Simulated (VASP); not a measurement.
# BaZrO3: single point with LDA

The system is BaZrO3.

```
Ba Zr O
1.0
     4.21239    0.00000    0.00000
     0.00000    4.21239    0.00000
     0.00000    0.00000    4.21239
Ba Zr O
1 1 3
Direct
  0.00000 0.00000 0.00000
  0.50000 0.50000 0.50000
  0.50000 0.50000 0.00000
  0.50000 0.00000 0.50000
  0.00000 0.50000 0.50000
```

```json
{"Program": "VASP 6.6.1", "Task": "single point", "Functional": "LDA", "Potentials or basis": "VASP PAW LDA potentials, release 64 (Ba_sv, Zr_sv, O)", "Cutoff": "600 eV", "k mesh": "4 × 4 × 4", "Occupations": "gaussian, width 0.1 eV", "Spin": "no spin polarisation"}
```

- Pressure: -6.3 GPa
- Band gap on the k mesh: 3.03 eV (least direct gap 3.27 eV)

Levels at points of the mesh, in eV from the valence-band top:
| k point | band 17 | band 18 | band 19 | band 20 | band 21 | band 22 | band 23 | band 24 |
| --- | --- | --- | --- | --- | --- | --- | --- | --- |
| (0.00, 0.00, 0.00) | -0.98 | -0.24 | -0.24 | -0.24 | 3.03 | 3.03 | 3.03 | 4.50 |
| (0.50, 0.00, 0.00) | -1.74 | -1.69 | -0.47 | -0.47 | 3.47 | 5.55 | 5.55 | 6.28 |
| (0.50, 0.50, 0.00) | -0.94 | -0.94 | -0.82 | -0.08 | 5.52 | 5.52 | 6.30 | 6.38 |
| (0.50, 0.50, 0.50) | -2.55 | 0.00 | 0.00 | 0.00 | 5.85 | 5.85 | 5.85 | 6.83 |

Run time: 23 s on 1 thread of Intel Xeon 8481C (shared host), peak memory 0.19 GiB.

Caveat: the cell stands under tension; spin-orbit coupling is left out, which moves the levels of the heavy elements. A k mesh can miss the band edges.
